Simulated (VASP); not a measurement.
# Be63C31 (a cell with a defect) in VASP: relaxation of the atoms with PBEsol

Aim: the relaxation of the atoms of Be63C31 (a cell with a defect) with PBEsol.

Program: VASP 6.6.1. These are calculated values, not measurements. Logs are shortened: lines on timing, memory, paths and dates and some standing lists are left out, and cuts for length are marked.

### 1 The cell of the first run

The cell holds a defect, 94 atoms: a = 8.621 Å, b = 8.621 Å, c = 8.621 Å, α = 90.00°, β = 90.00°, γ = 90.00°.

### 2 Relaxation of the atoms, PBEsol, collinear spin

INCAR

```
SYSTEM = Be63C31
ALGO = Normal ; EDIFF = 1E-7
EDIFFG = -0.03 ; ENCUT = 520
GGA = PS ; GGA_COMPAT = .False.
IBRION = 2 ; ISIF = 2
ISMEAR = -1 ; ISPIN = 2
ISYM = -1 ; KPAR = 1
LASPH = .True. ; LCHARG = .False.
LORBIT = 11 ; LREAL = Auto
LWAVE = .False. ; MAGMOM = 0 0 0 0.222 0 0 0 0 0 0.222 0 0 0 0 0 0 0.222 0 0 0 0 0 0 0.222 0 0 0.222 0 0 0 0.222 0 0 0 0 0 0 0 0.222 0 0.222 0 0.222 0 0 0.222 0 0 0 0.222 0.222 0 0.222 0 0 0 0 0 0.222 0 0 0 0 0 0 0 0 0 0 0.222 0 0 0 0.222 0 0 0 0 0 0 0 0.222 0 0 0 0 0 0 0 0 0 0 0 0.222
NELM = 200 ; NELMIN = 4
NSW = 100 ; PREC = Accurate
SIGMA = 0.05
```

KPOINTS

```
explicit points
1
Reciprocal
  0.25000000   0.25000000   0.25000000 1
```

POSCAR

```
Be63C31
1.0
    8.6212760000      0.0000000000      0.0000000000
    0.0000000000      8.6212760000      0.0000000000
    0.0000000000      0.0000000000      8.6212760000
Be C
63 31
Direct
    0.3757760000      0.1231470000      0.1239960000
    0.3782330000      0.1246000000      0.6245280000
    0.3741700000      0.6263160000      0.1231250000
    0.8751560000      0.1235550000      0.1234680000
    0.8759670000      0.1296590000      0.6253080000
    0.8751000000      0.6230490000      0.1244260000
    0.8734750000      0.6240560000      0.6226930000
    0.1242180000      0.3702880000      0.1247430000
    0.1208470000      0.3765060000      0.6259400000
    0.1225800000      0.8725100000      0.1249530000
    0.1238740000      0.8774300000      0.6274000000
    0.6250170000      0.3769950000      0.1253960000
    0.6274520000      0.3763280000      0.6262560000
    0.6259540000      0.8767320000      0.1233590000
    0.6269600000      0.8778480000      0.6258320000
    0.1245010000      0.1283110000      0.3725640000
    0.1232980000      0.1240250000      0.8787530000
    0.1231800000      0.6268140000      0.3769270000
    0.1278700000      0.6264530000      0.8771910000
    0.6242490000      0.1239160000      0.3745500000
    0.6211090000      0.1281900000      0.8763430000
    0.6235810000      0.6220260000      0.3717090000
    0.6245280000      0.6259420000      0.8728570000
    0.1213960000      0.1270920000      0.1224130000
    0.1271150000      0.1268900000      0.6243360000
    0.1221800000      0.6208410000      0.1244650000
    0.1253310000      0.6265260000      0.6222650000
    0.6294690000      0.1244150000      0.1257450000
    0.6217890000      0.1249770000      0.6294930000
    0.6258850000      0.6236090000      0.1303970000
    0.6223720000      0.6270190000      0.6244780000
    0.3796710000      0.3748060000      0.3749500000
    0.3763310000      0.3736150000      0.8792430000
    0.3714960000      0.8740320000      0.3777020000
    0.3756310000      0.8738430000      0.8780200000
    0.8741990000      0.3731090000      0.3723070000
    0.8822090000      0.3711510000      0.8790420000
    0.8750070000      0.8732030000      0.3778990000
    0.8755390000      0.8738950000      0.8796820000
    0.3748600000      0.3748520000      0.1219340000
    0.3735580000      0.3751920000      0.6267100000
    0.3757430000      0.8793870000      0.1239490000
    0.3723250000      0.8748550000      0.6236840000
    0.8757670000      0.3743170000      0.1268450000
    0.8745760000      0.3737550000      0.6269100000
    0.8724510000      0.8728810000      0.1250430000
    0.8748990000      0.8745300000      0.6234580000
    0.3775170000      0.1265500000      0.3757920000
    0.3797530000      0.1249220000      0.8754580000
    0.3754280000      0.6304800000      0.3778070000
    0.3758940000      0.6265860000      0.8747000000
    0.8748330000      0.1296370000      0.3784450000
    0.8746080000      0.1250430000      0.8785080000
    0.8757360000      0.6285410000      0.3766470000
    0.8761220000      0.6242290000      0.8775390000
    0.1247560000      0.3733770000      0.3771570000
    0.1253780000      0.3757410000      0.8741730000
    0.1235390000      0.8715830000      0.3730690000
    0.1247000000      0.8742880000      0.8729270000
    0.6250720000      0.3775950000      0.3706300000
    0.6265850000      0.3759730000      0.8735930000
    0.6233080000      0.8760420000      0.3754730000
    0.6317300000      0.8729050000      0.8715710000
    0.0010500000      0.9964610000      0.4954310000
    0.0031520000      0.4973790000      0.9986940000
    0.0023680000      0.4996850000      0.5034860000
    0.5027710000      0.0005160000      0.0006620000
    0.4982630000      0.0017570000      0.4987170000
    0.4980610000      0.4999870000      0.9978440000
    0.5010540000      0.5005500000      0.4995720000
    0.2517540000      0.2537200000      0.0017330000
    0.2500240000      0.2510410000      0.5022640000
    0.2520920000      0.7487990000      0.9981610000
    0.2479390000      0.7476860000      0.5010470000
    0.7476970000      0.2484970000      0.0023780000
    0.7482230000      0.2521780000      0.5011780000
    0.7494690000      0.7542900000      0.9990980000
    0.7514720000      0.7501410000      0.4979820000
    0.2510570000      0.9972540000      0.2482890000
    0.2527900000      0.0020670000      0.7510220000
    0.2470840000      0.5018380000      0.2466930000
    0.2524050000      0.4972980000      0.7512280000
    0.7471800000      0.0031100000      0.2514580000
    0.7435800000      0.0041590000      0.7508060000
    0.7471100000      0.4983640000      0.2517030000
    0.7514850000      0.4990500000      0.7503960000
    0.0024230000      0.2508020000      0.2521850000
    0.9975400000      0.2487520000      0.7515780000
    0.9996650000      0.7503190000      0.2451270000
    0.0014560000      0.7494180000      0.7488020000
    0.5000210000      0.2525960000      0.2521340000
    0.5012720000      0.2505060000      0.7483540000
    0.4981240000      0.7514840000      0.2532620000
    0.4998160000      0.7497360000      0.7476260000
```

Potentials or basis: VASP PAW PBE potentials, release 64 (Be, C).

On the command line:

```bash
cat potpaw_PBE.64/Be/POTCAR potpaw_PBE.64/C/POTCAR > POTCAR
mpirun -np 4 vasp_std > vasp.out
```

OUTCAR:

```text
SYSTEM = Be63C31
   EDIFF = 1E-7
   EDIFFG = -0.03
   ENCUT = 520
   GGA = PS
   IBRION = 2
   ISIF = 2
   ISMEAR = -1
   ISPIN = 2
   ISYM = -1
   LASPH = .True.
   LORBIT = 11
   LREAL = Auto
   NELM = 200
   NELMIN = 4
   NSW = 100
   PREC = Accurate

 ion  position               nearest neighbor table
   1  0.376  0.123  0.124-  67 1.86  79 1.87  71 1.88  91 1.90  42 2.10  49 2.14  40 2.17  48 2.17
                            28 2.19  24 2.19
   2  0.378  0.125  0.625-  68 1.84  92 1.86  80 1.86  72 1.88  29 2.10  48 2.14  43 2.15  41 2.16
                            49 2.16  25 2.17
   3  0.374  0.626  0.123-  73 1.84  81 1.87  69 1.87  93 1.89  51 2.14  40 2.17  30 2.17  26 2.17
                            42 2.18  50 2.20
   4  0.875  0.124  0.123-  75 1.86  83 1.87  87 1.91  53 2.11  28 2.12  24 2.12  46 2.16  44 2.16
                            52 2.20
   5  0.876  0.130  0.625-  88 1.83  76 1.86  84 1.91  64 1.93  45 2.10  52 2.13  25 2.17  53 2.18
                            29 2.19  47 2.20
   6  0.875  0.623  0.124-  89 1.85  65 1.89  85 1.89  77 1.90  55 2.13  26 2.13  44 2.14  30 2.15
                            46 2.15  54 2.17
   7  0.873  0.624  0.623-  66 1.85  78 1.86  86 1.87  90 1.89  54 2.12  45 2.16  47 2.16  31 2.17
                            27 2.17  55 2.20
   8  0.124  0.370  0.125-  71 1.83  87 1.84  65 1.86  81 1.87  24 2.10  44 2.14  26 2.16  57 2.16
                            40 2.16  56 2.18
   9  0.121  0.377  0.626-  66 1.81  88 1.88  82 1.88  72 1.88  45 2.12  57 2.14  56 2.15  25 2.15
[... 164 lines left out ...]
  93  0.498  0.751  0.253-  50 1.83  62 1.85  22 1.86  34 1.86  30 1.88   3 1.89  42 1.89  14 1.91

  94  0.500  0.750  0.748-  31 1.83  23 1.86  51 1.86  43 1.87  15 1.88  35 1.89  63 1.89

IMPORTANT INFORMATION: All symmetrisations will be switched off!
NOSYMM: (Re-)initialisation of all symmetry stuff for point group C_1.

----------------------------------------------------------------------------------------

                                     Primitive cell

  volume of cell :     640.7884

  direct lattice vectors                    reciprocal lattice vectors
     8.621276000  0.000000000  0.000000000     0.115992111  0.000000000  0.000000000
     0.000000000  8.621276000  0.000000000     0.000000000  0.115992111  0.000000000
     0.000000000  0.000000000  8.621276000     0.000000000  0.000000000  0.115992111

  length of vectors
     8.621276000  8.621276000  8.621276000     0.115992111  0.115992111  0.115992111

  position of ions in fractional coordinates (direct lattice)
     0.375776000  0.123147000  0.123996000
     0.378233000  0.124600000  0.624528000
     0.374170000  0.626316000  0.123125000
     0.875156000  0.123555000  0.123468000
     0.875967000  0.129659000  0.625308000
     0.875100000  0.623049000  0.124426000
[... 86 lines left out ...]
     0.498124000  0.751484000  0.253262000
     0.499816000  0.749736000  0.747626000

  ion indices of the primitive-cell ions
   primitive index   ion index
                 1           1
                 2           2
                 3           3
                 4           4
                 5           5
                 6           6
[... 86 lines left out ...]
                93          93
                94          94

[... 61 lines left out ...]
 spin polarized calculation
  energy-cutoff  :      520.00
  volume of cell :      640.79
 maximum number of plane-waves:     17254
 NGX is ok and might be reduce to    64

--------------------------------------- Ionic step        1  -------------------------------------------

 number of electron     250.0000007 magnetization       0.0000916

 number of electron     250.0000007 magnetization      -0.0000549

 Free energy of the ion-electron system (eV)
  ---------------------------------------------------
  ext. energy  EPLUGINS =         0.00000000
  ---------------------------------------------------
  free energy    TOTEN  =      -568.29518516 eV

  energy without entropy =     -568.29483124  energy(sigma->0) =     -568.29500820

------------------------ aborting loop because EDIFF is reached ----------------------------------------

  FORCE on cell =-STRESS in cart. coord.  units (eV):
  Direction    XX          YY          ZZ          XY          YZ          ZX
  --------------------------------------------------------------------------------------
  -------------------------------------------------------------------------------------
  Total        0.4872829      1.3138629      0.4933068     -1.7030472     -1.4276642     -2.1071796
  in kB        1.2183641      3.2850802      1.2334257     -4.2581662     -3.5696202     -5.2686273
  external PRESSURE =       1.9122900 kB  Pullay stress =       0.0000000 kB
[... 369 lines left out ...]
  FREE ENERGIE OF THE ION-ELECTRON SYSTEM (eV)
  ---------------------------------------------------
  free  energy   TOTEN  =      -571.3461859938 eV

  energy  without entropy=     -571.3461859776  energy(sigma->0) =     -571.34618599

[... ionic steps 4 to 9 ...]

--------------------------------------- Ionic step       10  -------------------------------------------

 number of electron     250.0000011 magnetization      -0.0000000

 number of electron     250.0000011 magnetization       0.0000000
[... 253 lines left out ...]
--------------------------------------- Ionic step       12  -------------------------------------------

 number of electron     250.0000011 magnetization       0.0000000

 Free energy of the ion-electron system (eV)
  ---------------------------------------------------
  ext. energy  EPLUGINS =         0.00000000
  ---------------------------------------------------
  free energy    TOTEN  =      -571.91325193 eV

  energy without entropy =     -571.91325192  energy(sigma->0) =     -571.91325193

 E-fermi :   8.0032     XC(G=0): -11.4594

 val. band max:        6.9494230946   @ k =   0.2500   0.2500   0.2500
 cond. band min:       9.0266199274   @ k =   0.2500   0.2500   0.2500
 fundamental gap:      2.0771968327
 Fermi energy:         8.0032395706

 spin component 1

 k-point     1 :       0.2500    0.2500    0.2500
  band No.  band energies     occupation
      1      -7.2145      1.00000
      2      -6.6333      1.00000
      3      -6.6027      1.00000
      4      -6.4458      1.00000
      5      -5.9805      1.00000
      6      -5.9526      1.00000
[... 129 lines left out ...]
    136      11.8914      0.00000
    137      11.9518      0.00000
 Fermi energy:         8.0032395706

 spin component 2

 k-point     1 :       0.2500    0.2500    0.2500
  band No.  band energies     occupation
      1      -7.2145      1.00000
      2      -6.6333      1.00000
      3      -6.6027      1.00000
      4      -6.4458      1.00000
      5      -5.9805      1.00000
      6      -5.9526      1.00000
[... 129 lines left out ...]
    136      11.8914      0.00000
    137      11.9518      0.00000
 [bands above 137 left out]

------------------------ aborting loop because EDIFF is reached ----------------------------------------

  FORCE on cell =-STRESS in cart. coord.  units (eV):
  Direction    XX          YY          ZZ          XY          YZ          ZX
  --------------------------------------------------------------------------------------
  -------------------------------------------------------------------------------------
  Total        2.3977962      2.4829034      2.4666437     -1.9407469     -1.4653310     -1.9824977
  in kB        5.9952625      6.2080580      6.1674035     -4.8524922     -3.6637992     -4.9568824
  external PRESSURE =       6.1235747 kB  Pullay stress =       0.0000000 kB
[... 109 lines left out ...]
  FREE ENERGIE OF THE ION-ELECTRON SYSTEM (eV)
  ---------------------------------------------------
  free  energy   TOTEN  =      -571.9132519295 eV

  energy  without entropy=     -571.9132519239  energy(sigma->0) =     -571.91325193

 reached required accuracy - stopping structural energy minimisation

 total charge

# of ion       s       p       d       tot
------------------------------------------
    1        0.438   0.883   0.000   1.321
    2        0.423   0.827   0.000   1.250
    3        0.423   0.827   0.000   1.250
    4        0.444   0.854   0.000   1.299
    5        0.437   0.882   0.000   1.319
    6        0.437   0.882   0.000   1.319
[... 86 lines left out ...]
   93        0.802   1.687   0.000   2.489
   94        0.811   1.725   0.000   2.536
--------------------------------------------------
tot         52.251 106.525   0.000 158.775

 magnetization (x)

# of ion       s       p       d       tot
------------------------------------------
    1        0.000  -0.000   0.000  -0.000
    2       -0.000   0.000   0.000   0.000
    3        0.000   0.000   0.000   0.000
    4       -0.000   0.000   0.000   0.000
    5        0.000  -0.000   0.000  -0.000
    6       -0.000  -0.000   0.000  -0.000
[... 86 lines left out ...]
   93        0.000  -0.000   0.000  -0.000
   94       -0.000  -0.000   0.000  -0.000
--------------------------------------------------
tot         -0.000  -0.000   0.000  -0.000
```

It took 28 min on 4 MPI ranks of Intel Xeon Platinum 8488C (Sapphire Rapids), shared host; peak memory 0.36 GiB.

What came out:

| Item | Value |
| --- | --- |
| Free energy | -571.9133 eV |
| Energy gained by relaxing | 38.5 meV/atom |
| Ionic steps | 12 |
| Pressure after relaxing | 0.6 GPa |
| Largest force after relaxing | 0.028 eV/Å |
| Band gap on the k mesh | 2.08 eV |
| Net moment | 0.00 μB per cell |
| Valence electrons inside the program's atomic spheres | Be 1.32, 1.25, 1.30, 1.31, 1.29, 1.20, 1.27, 1.21, 1.28, 1.36, 1.34 (each value once); C 2.51, 2.48, 2.54, 2.50, 2.49 (each value once) |

Forces in eV/Å, atoms in the order of the input:
```
Be  -0.003 -0.009 -0.009
Be   0.000 -0.001  0.001
Be   0.005 -0.003  0.000
Be  -0.009  0.006  0.000
Be   0.009 -0.006 -0.001
Be   0.002  0.003 -0.006
Be   0.010  0.006  0.012
Be  -0.004  0.004  0.000
Be   0.008 -0.002 -0.001
Be   0.005  0.007 -0.008
Be   0.000 -0.004 -0.014
Be  -0.006  0.009 -0.010
Be  -0.011 -0.013  0.006
Be  -0.001  0.003  0.006
Be   0.000 -0.008 -0.001
Be  -0.002  0.009  0.003
Be  -0.006 -0.010 -0.006
Be   0.010 -0.001  0.006
Be  -0.006 -0.008 -0.007
Be   0.000 -0.022  0.000
Be  -0.008  0.001 -0.008
Be   0.012 -0.003 -0.002
Be  -0.004 -0.008  0.002
Be   0.002  0.008  0.005
Be  -0.008 -0.001  0.001
Be   0.000  0.011 -0.005
Be  -0.002 -0.004 -0.003
Be   0.008 -0.004  0.000
Be   0.002 -0.002 -0.002
Be   0.000 -0.002  0.000
Be   0.016  0.005  0.021
Be  -0.001 -0.010 -0.003
Be  -0.004  0.008 -0.008
Be   0.007  0.001  0.004
Be   0.003  0.004  0.000
Be   0.014 -0.005  0.000
Be  -0.011  0.004 -0.005
Be   0.002  0.004  0.002
Be   0.003  0.010  0.004
Be   0.002 -0.005  0.004
Be  -0.008 -0.020  0.018
Be  -0.003  0.009  0.000
Be   0.004  0.013 -0.002
Be   0.002  0.003 -0.006
Be  -0.001 -0.012 -0.007
Be   0.001  0.012  0.005
Be   0.009  0.010  0.005
Be  -0.005 -0.005 -0.010
Be  -0.012 -0.006  0.010
Be  -0.010  0.002 -0.015
Be  -0.004 -0.015  0.021
Be   0.004  0.004 -0.010
Be  -0.008  0.011 -0.008
Be   0.007 -0.008 -0.004
Be  -0.002  0.005  0.003
Be   0.003 -0.008 -0.001
Be  -0.006  0.006  0.004
Be   0.001  0.014  0.000
Be   0.006  0.004  0.006
Be   0.013 -0.016 -0.016
Be  -0.012  0.005 -0.003
Be  -0.001  0.006  0.001
Be   0.002  0.011  0.010
C    0.006 -0.009  0.006
C   -0.013  0.018  0.005
C    0.003  0.015  0.004
C   -0.010 -0.008 -0.001
C   -0.001 -0.009  0.000
C   -0.005  0.006  0.003
C    0.000  0.002  0.004
C   -0.006 -0.004  0.008
C   -0.003 -0.003  0.004
C    0.005  0.003 -0.001
C    0.010 -0.003  0.003
C   -0.002 -0.001 -0.006
C    0.001  0.005 -0.010
C    0.005  0.000  0.003
C    0.017 -0.003 -0.002
C   -0.001 -0.005 -0.006
C   -0.007  0.001 -0.001
C   -0.003  0.010 -0.002
C   -0.004 -0.002 -0.007
C    0.006 -0.013 -0.005
C   -0.003 -0.006  0.000
C   -0.011  0.001  0.002
C    0.003  0.005 -0.002
C    0.012  0.003 -0.001
C   -0.008 -0.003  0.003
C   -0.004  0.008  0.001
C   -0.001  0.008  0.001
C   -0.004  0.009  0.008
C   -0.002 -0.007 -0.002
C    0.005 -0.006  0.010
C    0.000 -0.011  0.002
```

Step by step:
```csv
step,energy change (eV),largest force (eV/Å),pressure (GPa)
1,0.0000,2.3937,0.19
2,-2.9629,1.4947,0.82
3,-3.0510,1.1038,0.55
4,-3.4991,0.4082,0.59
5,-3.5104,0.3528,0.63
6,-3.5934,0.1710,0.61
7,-3.6008,0.1442,0.61
8,-3.6132,0.0648,0.62
9,-3.6132,0.0637,0.62
10,-3.6161,0.0448,0.61
11,-3.6165,0.0569,0.61
12,-3.6181,0.0277,0.61
```

Caveat: the PAW data sets were made with another functional, which shifts forces and pressure a little.
